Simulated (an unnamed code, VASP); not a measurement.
## MoS2: VASP beside the unnamed code

```
CELL_PARAMETERS angstrom
3.18454 0.00000 0.00000
-1.59227 2.75789 0.00000
0.00000 0.00000 21.67053
ATOMIC_POSITIONS crystal
Mo 0.33333 0.66667 0.85116
Mo 0.66667 0.33333 0.14884
S 0.66667 0.33333 0.77963
S 0.33333 0.66667 0.07725
S 0.66667 0.33333 0.92275
S 0.33333 0.66667 0.22037
```

Alike in both runs: task relaxation of cell and atoms; functional PBEsol; k mesh 10 × 10 × 2; occupations fermi-dirac, width 0.05 eV; no spin polarisation; Hubbard terms Mo d U = 5.0 eV.

|  | VASP | unnamed code |
| --- | --- | --- |
| version | VASP 6.6.1 | unnamed code |
| potentials or method | VASP PAW PBE potentials, release 64 (Mo_sv, S) | unnamed-code PAW |
| plane-wave cutoff (eV) | 600 | 420 |
| valence electrons in the cell | 52 | 52 |

|  | VASP | unnamed code | unnamed code less VASP |
| --- | --- | --- | --- |
| gap on the k mesh at the Fermi level, each at its own relaxed structure (eV) | 1.45 | 1.40 | -0.055 |
| relaxed volume (Å³/atom) | 30.65 | 30.71 | +0.054 |
| relaxed length of the cell vector where the two differ most in proportion (Å) | 21.222 | 21.542 | +0.3201 |

VASP's potentials were made for PBE, not for PBEsol. The programs project onto different local orbitals, so the same U acts differently, and such runs can settle in different states.

Noted on the unnamed code's run: the plane-wave basis is chosen anew once the cell has moved, so the energies of steps on either side of that aren't comparable.

Time and hardware:

- unnamed code: 35 s of wall time on 2 threads of an Arm Neoverse V2, started by `dft run input.yaml --threads 2 --pin off --max-ram 5632MiB --backend cpu --events-out ev --progress --plain --runs-dir out`.

Each run was timed once on a shared host, so it is rough. The unnamed code's time covers its whole relaxation, of 5 steps. The unnamed code was a development build. These times show the scale of the cost.
